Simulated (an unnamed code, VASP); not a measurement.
Si4C in VASP and in the unnamed code

```xyz
5
Lattice="4.7984 0.0000 0.0000 -2.3992 4.1556 0.0000 0.0000 0.0000 3.7371" Properties=species:S:1:pos:R:3 pbc="T T T"
Si    0.0000    0.0000    0.0000
Si    3.1091    0.0000    0.0000
Si   -1.5545    2.6925    0.0000
Si    0.8447    1.4630    0.0000
C     0.0000    0.0000    1.8686
```

Alike in both runs: task relaxation of cell and atoms; functional PBE; k mesh 6 × 6 × 6; occupations gaussian, width 0.1 eV; no spin polarisation.

```csv
,VASP,unnamed code
version,VASP 6.6.1,unnamed code
potentials or method,"VASP PAW PBE potentials, release 64 (Si, C)","scalar-relativistic, plane waves, PAW"
plane-wave cutoff (eV),600,420
valence electrons in the cell,20,20
```

```csv
,VASP,unnamed code,unnamed code less VASP
"gap on the k mesh at the Fermi level, each at its own relaxed structure (eV)",none,none,-
relaxed volume (Å³/atom),16.25,16.24,-0.006
relaxed length of the cell vector where the two differ most in proportion (Å),5.163,5.162,-0.0012
```

A gap of «none» marks a metal or a gap that the smearing closes.

Run times:

- unnamed code: 52 s of wall time on 1 thread of an AMD EPYC (Zen 3), started by `dft run input.yaml --threads 1 --pin off --max-ram 2560MiB --backend cpu --events-out ev --progress --plain --runs-dir out`.

Each time is that of a single run on a host shared with other jobs, which can slow it. The unnamed code's time covers its whole relaxation, of 9 steps. The unnamed code was a development build.
